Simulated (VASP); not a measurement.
# GaN (P6_3mc) in VASP: further runs

Runs on GaN. Level: LDA. Tasks: elastic constants.

Program: VASP 6.6.1. These are calculated values, not measurements. Logs are shortened: lines on timing, memory, paths and dates and some standing lists are left out, and cuts for length are marked.

**1. The cell of the first run**

It takes space group P6_3mc (No. 186, hexagonal). Conventional cell: a = 3.118 Å, b = 3.118 Å, c = 5.084 Å, α = 90.00°, β = 90.00°, γ = 120.00°. Ga (site symmetry 3m) has 4 N at 1.91 Å within 2.5 Å. Within 2.5 Å of N (site symmetry 3m) lie 4 Ga at 1.91 Å.

**2. Elastic constants, LDA**

Input file INCAR:

```
  PREC = Accurate
  ENCUT = 600
  EDIFF = 1E-8
  ISMEAR = 0
  SIGMA = 0.01
  LREAL = F
  LASPH = T
  NELM = 80
  ALGO = Normal
  ISIF = 3
  LWAVE = F
  LCHARG = T
  IBRION = 6
  NFREE = 2
  POTIM = 0.015
  NSW = 1
```

Input file KPOINTS:

```
Automatic mesh
0
Gamma
  8 8 4
```

Input file POSCAR:

```
GaN
1.0
    3.1180156194      0.0000000000      0.0000000000
   -1.5590078097      2.7002807358      0.0000000000
    0.0000000000      0.0000000000      5.0838663390
Ga N
2 2
Direct
    0.3333333333      0.6666666667     -0.0006386040
    0.6666666667      0.3333333333      0.4993613960
    0.3333333333      0.6666666667      0.3756386040
    0.6666666667      0.3333333333      0.8756386040
```

Potentials or basis: VASP PAW LDA potentials, release 64 (Ga_d, N).

Started as:

```sh
cat potpaw_LDA.64/Ga_d/POTCAR potpaw_LDA.64/N/POTCAR > POTCAR
mpirun -np 1 vasp_std > vasp.out
```

OUTCAR:

```text
PREC = Accurate
   ENCUT = 600
   EDIFF = 1E-8
   ISMEAR = 0
   LREAL = F
   LASPH = T
   NELM = 80
   ISIF = 3
   IBRION = 6
   NFREE = 2
   POTIM = 0.015
   NSW = 1

 ion  position               nearest neighbor table
   1  0.333  0.667  0.999-   4 1.91   4 1.91   4 1.91   3 1.91
   2  0.667  0.333  0.499-   3 1.91   3 1.91   3 1.91   4 1.91
   3  0.333  0.667  0.376-   2 1.91   2 1.91   2 1.91   1 1.91
   4  0.667  0.333  0.876-   1 1.91   1 1.91   1 1.91   2 1.91

  LATTYP: Found a hexagonal cell.
 ALAT       =     3.1180156194
 C/A-ratio  =     1.6304813572

  Lattice vectors:

 A1 = (   3.1180156194,   0.0000000000,   0.0000000000)
 A2 = (  -1.5590078097,   2.7002807358,   0.0000000000)
 A3 = (   0.0000000000,   0.0000000000,   5.0838663390)

Analysis of symmetry for initial positions (statically):
=====================================================================
 Subroutine PRICEL returns:
 Original cell was already a primitive cell.

 Routine SETGRP: Setting up the symmetry group for a
 hexagonal supercell.

 Subroutine GETGRP returns: Found 12 space group operations
 (whereof  6 operations were pure point group operations)
 out of a pool of 24 trial point group operations.

The static configuration has the point symmetry C_3v.
 The point group associated with its full space group is C_6v.

Analysis of symmetry for dynamics (positions and initial velocities):
=====================================================================
 Subroutine PRICEL returns:
 Original cell was already a primitive cell.

 Routine SETGRP: Setting up the symmetry group for a
 hexagonal supercell.

 Subroutine GETGRP returns: Found 12 space group operations
 (whereof  6 operations were pure point group operations)
 out of a pool of 24 trial point group operations.

The dynamic configuration has the point symmetry C_3v.
 The point group associated with its full space group is C_6v.

 Subroutine INISYM returns: Found 12 space group operations
 (whereof  6 operations are pure point group operations),
 and found     1 'primitive' translations

----------------------------------------------------------------------------------------

                                     Primitive cell

  volume of cell :      42.8037

  direct lattice vectors                    reciprocal lattice vectors
     3.118015619  0.000000000  0.000000000     0.320716803  0.185165932  0.000000000
    -1.559007810  2.700280736  0.000000000     0.000000000  0.370331865  0.000000000
     0.000000000  0.000000000  5.083866339     0.000000000  0.000000000  0.196700687

  length of vectors
     3.118015619  3.118015619  5.083866339     0.370331865  0.370331865  0.196700687

  position of ions in fractional coordinates (direct lattice)
     0.333333333  0.666666667  0.999361396
     0.666666667  0.333333333  0.499361396
     0.333333333  0.666666667  0.375638604
     0.666666667  0.333333333  0.875638604

  ion indices of the primitive-cell ions
   primitive index   ion index
                 1           1
                 2           2
                 3           3
                 4           4

----------------------------------------------------------------------------------------

 KPOINTS: Automatic mesh
[... 116 lines left out ...]
  free energy    TOTEN  =       -27.86916621 eV

  energy without entropy =      -27.86916621  energy(sigma->0) =      -27.86916621

------------------------ aborting loop because EDIFF is reached ----------------------------------------

  FORCE on cell =-STRESS in cart. coord.  units (eV):
  Direction    XX          YY          ZZ          XY          YZ          ZX
  --------------------------------------------------------------------------------------
  -------------------------------------------------------------------------------------
  Total        2.1748316      2.1748316      2.1750251      0.0000000      0.0000000     -0.0000000
  in kB       81.4057121     81.4057121     81.4129557      0.0000000      0.0000000     -0.0000000
  external PRESSURE =      81.4081266 kB  Pullay stress =       0.0000000 kB
[... 95 lines left out ...]
  FREE ENERGIE OF THE ION-ELECTRON SYSTEM (eV)
  ---------------------------------------------------
  free  energy   TOTEN  =       -27.8212287192 eV

  energy  without entropy=      -27.8212287192  energy(sigma->0) =      -27.82122872

[... ionic steps 4 to 18 ...]

--------------------------------------- Ionic step       19  -------------------------------------------

 number of electron      35.9999998 magnetization

------------------------ aborting loop because EDIFF is reached ----------------------------------------
[... 71 lines left out ...]
--------------------------------------- Ionic step       21  -------------------------------------------

 number of electron      35.9999999 magnetization

 Free energy of the ion-electron system (eV)
  ---------------------------------------------------
  ext. energy  EPLUGINS =         0.00000000
  ---------------------------------------------------
  free energy    TOTEN  =       -27.86681166 eV

  energy without entropy =      -27.86681166  energy(sigma->0) =      -27.86681166

 E-fermi :   5.8759     XC(G=0): -12.4740

 val. band max:        5.8245875666   @ k =   0.0000   0.0000   0.0000
 cond. band min:       8.1760302672   @ k =   0.0000   0.0000   0.0000
 fundamental gap:      2.3514427006
 Fermi energy:         5.8759203412

 k-point     1 :       0.0000    0.0000    0.0000
  band No.  band energies     occupation
      1     -10.6233      2.00000
      2      -9.5248      2.00000
      3      -7.8192      2.00000
      4      -7.7943      2.00000
      5      -7.7943      2.00000
      6      -7.7182      2.00000
[... 589 lines left out ...]
     21      13.8743      0.00000
     22      13.9857      0.00000

 [... further k-points ...]

------------------------ aborting loop because EDIFF is reached ----------------------------------------

  FORCE on cell =-STRESS in cart. coord.  units (eV):
  Direction    XX          YY          ZZ          XY          YZ          ZX
  --------------------------------------------------------------------------------------
  -------------------------------------------------------------------------------------
  Total        2.0708768      2.0708768      2.3870893     -0.0000000      0.0000000      0.0000000
  in kB       77.5145999     77.5145999     89.3506933     -0.0000000      0.0000000      0.0000000
  external PRESSURE =      81.4599643 kB  Pullay stress =       0.0000000 kB
[... 19 lines left out ...]
  FREE ENERGIE OF THE ION-ELECTRON SYSTEM (eV)
  ---------------------------------------------------
  free  energy   TOTEN  =       -27.8668116612 eV

  energy  without entropy=      -27.8668116612  energy(sigma->0) =      -27.86681166

 INTERNAL STRAIN TENSORS FROM STRAINED CELLS
 ============================================

 INTERNAL STRAIN TENSOR FOR ION    1 for displacements in x,y,z  (eV/Angst):
          X           Y           Z          XY          YZ          ZX
  --------------------------------------------------------------------------------
  x     0.00000     0.00000    -0.00000   -10.60353     0.00000    -7.17276
  y   -10.63628    10.65716     0.00000     0.00002    -7.16815    -0.00004
  z    -7.05063    -7.05608    13.42953    -0.00049    -0.00834    -0.00005

 INTERNAL STRAIN TENSORS FROM DISPLACED ATOMS
 ============================================

 INTERNAL STRAIN TENSOR FOR ION    1 for displacements in x,y,z  (eV/Angst):
          X           Y           Z          XY          YZ          ZX
  --------------------------------------------------------------------------------
  x     0.00000    -0.00000     0.00000   -10.60330    -0.00000    -7.17933
  y   -10.60330    10.60330     0.00000     0.00000    -7.17933     0.00000
  z    -7.03522    -7.03522    13.34930     0.00000     0.00000     0.00000

 INTERNAL STRAIN TENSOR FOR ION    4 for displacements in x,y,z  (eV/Angst):
          X           Y           Z          XY          YZ          ZX
  --------------------------------------------------------------------------------
  x     0.00000     0.00000     0.00000    11.93218     0.00000     7.17221
  y    11.93218   -11.93218     0.00000    -0.00000     7.17220     0.00000
  z     7.04142     7.04142   -13.37360     0.00000     0.00000     0.00000

 Eigenvectors and eigenvalues of the dynamical matrix
 ----------------------------------------------------

   1 f  =   21.950043 THz   137.916189 2PiTHz  732.174631 cm-1    90.778044 meV
             X         Y         Z           dx          dy          dz
     -0.000000  1.800187  5.080620     0.000000    0.000000    0.052933
      1.559008  0.900094  2.538687     0.000000    0.000000   -0.052933
     -0.000000  1.800187  1.909696     0.000000    0.000000   -0.705123
      1.559008  0.900094  4.451630    -0.000000   -0.000000    0.705123
[... 71 lines left out ...]
  12 f/i=    0.003603 THz     0.022638 2PiTHz    0.120183 cm-1     0.014901 meV
             X         Y         Z           dx          dy          dz
     -0.000000  1.800187  5.080620    -0.613839   -0.199157   -0.000000
      1.559008  0.900094  2.538687    -0.613839   -0.199157   -0.000000
     -0.000000  1.800187  1.909696    -0.274922   -0.089197   -0.000000
      1.559008  0.900094  4.451630    -0.274922   -0.089197   -0.000000

--------------------------------------------------------------------------------------------------------

 ELASTIC MODULI CONTR FROM IONIC RELAXATION (kBar)
 Direction    XX          YY          ZZ          XY          YZ          ZX
 --------------------------------------------------------------------------------
 XX        -923.7973    394.1250    502.7611     -0.0000     -0.0000     -0.0000
 YY         394.1250   -923.7973    502.7611      0.0000      0.0000      0.0000
 ZZ         502.7611    502.7611   -954.4343      0.0000     -0.0000      0.0000
 XY          -0.0000      0.0000      0.0000   -658.9612     -0.0000     -0.0000
 YZ           0.0000     -0.0000     -0.0000     -0.0000   -256.1708     -0.0000
 ZX          -0.0000      0.0000      0.0000     -0.0000     -0.0000   -256.1708
 --------------------------------------------------------------------------------

 TOTAL ELASTIC MODULI (kBar)
 Direction    XX          YY          ZZ          XY          YZ          ZX
 --------------------------------------------------------------------------------
 XX        3921.8870   1656.7722   1243.8151     -0.0000     -0.0000     -0.0000
 YY        1656.7722   3921.8870   1243.8151      0.0000      0.0000      0.0000
 ZZ        1243.8151   1243.8151   4416.6630      0.0000     -0.0000      0.0000
 XY          -0.0000      0.0000      0.0000   1132.5574     -0.0000     -0.0000
 YZ           0.0000     -0.0000     -0.0000     -0.0000    950.1511     -0.0000
 ZX          -0.0000      0.0000      0.0000     -0.0000     -0.0000    950.1510
 --------------------------------------------------------------------------------
```

Wall time 37 min (1 thread of Oxide Virtual Turin-like, shared host); peak memory 0.3 GiB.

What came out:

```yaml
Voigt_bulk_modulus: 236 GPa
Highest_phonon_frequency_at_Γ_LO-TO_splitting_left_out: 732 cm⁻¹
```

Phonon frequencies in cm⁻¹ (negative: imaginary):
```
              q point                                frequencies
(0.000, 0.000, 0.000)  0 0 0 137 137 349 572 593 593 604 604 732
```

Elastic tensor in Voigt notation (GPa, in the Cartesian axes of the cell as first typed):
```
400 174 133   0   0   0
174 400 133   0   0   0
133 133 450   0   0   0
  0   0   0  95   0   0
  0   0   0   0  95   0
  0   0   0   0   0 113
```

Clamped-ion elastic tensor (GPa):
```
493 134  82   0   0   0
134 493  82   0   0   0
 82  82 545   0   0   0
  0   0   0 121   0   0
  0   0   0   0 121   0
  0   0   0   0   0 179
```

Note on the elastic constants: the cell is under a pressure of 8.1 GPa, the mean of the first three numbers on OUTCAR's first "in kB" line. VASP's IBRION = 6 tables leave the pressure out of the nine constants of the upper-left block (C11, C12, …, C33). This is a convention, and it matters only for a stressed cell: the moduli and the test of stability need the slopes of stress against strain, which include it. So 8.1 GPa was added to those nine, and the others, such as C44, are unchanged. That makes C11 400 GPa in place of 392, and the Voigt bulk modulus 236 GPa in place of 228. The table in the OUTCAR excerpt is as VASP printed it.

Caveat: the cell is under stress, which shifts elastic constants.

**3. Elastic constants, LDA**

This run uses another cell than the first one, of 10.84 Å³/atom.

Input file INCAR:

```
SYSTEM = GaN
PREC = Accurate
ENCUT = 600
EDIFF = 1E-8
ISMEAR = 0
SIGMA = 0.01
LREAL = .False.
LASPH = .True.
NELM = 100
ALGO = Normal
ISIF = 3
LWAVE = .False.
LCHARG = .False.
GGA = CA
IBRION = 6
NFREE = 2
POTIM = 0.015
NSW = 1
```

Input file KPOINTS:

```
regular mesh
0
Gamma
  8 8 4
  0 0 0
```

Input file POSCAR:

```
GaN
1.0
    3.1318884002      0.0000000000      0.0000000000
   -1.5659442001      2.7122949164      0.0000000000
    0.0000000000      0.0000000000      5.1061639293
Ga N
2 2
Direct
    0.3333333333      0.6666666667     -0.0006650449
    0.6666666667      0.3333333333      0.4993349551
    0.3333333333      0.6666666667      0.3756650449
    0.6666666667      0.3333333333      0.8756650449
```

Potentials or basis: VASP PAW LDA potentials, release 64 (Ga_d, N).

Started as:

```sh
cat potpaw_LDA.64/Ga_d/POTCAR potpaw_LDA.64/N/POTCAR > POTCAR
mpirun -np 1 vasp_std > vasp.out
```

Wall time 26 min (1 thread of Oxide Virtual Turin-like, shared host); peak memory 0.3 GiB.

It converged, with:

* Voigt bulk modulus: 224 GPa
* Highest phonon frequency at Γ, LO-TO splitting left out: 720 cm⁻¹

Phonon frequencies in cm⁻¹ (negative: imaginary):
```csv
q point,frequencies
"(0.000, 0.000, 0.000)",0 0 0 138 138 345 560 581 581 592 592 720
```

Elastic tensor in Voigt notation (GPa, in the Cartesian axes of the cell as first typed):
```
388 161 120   0   0   0
161 388 120   0   0   0
120 120 435   0   0   0
  0   0   0  95   0   0
  0   0   0   0  95   0
  0   0   0   0   0 113
```

Clamped-ion elastic tensor (GPa):
```
471 124  76   0   0   0
124 471  76   0   0   0
 76  76 519   0   0   0
  0   0   0 118   0   0
  0   0   0   0 118   0
  0   0   0   0   0 173
```

Note on the elastic constants: here the cell is under a pressure of 5.1 GPa, so 5.1 GPa was added to the nine constants of the upper-left block (C11, C12, …, C33). That makes C11 388 GPa in place of 382, and the Voigt bulk modulus 224 GPa in place of 219.

Caveat: the cell is under stress, which shifts elastic constants.
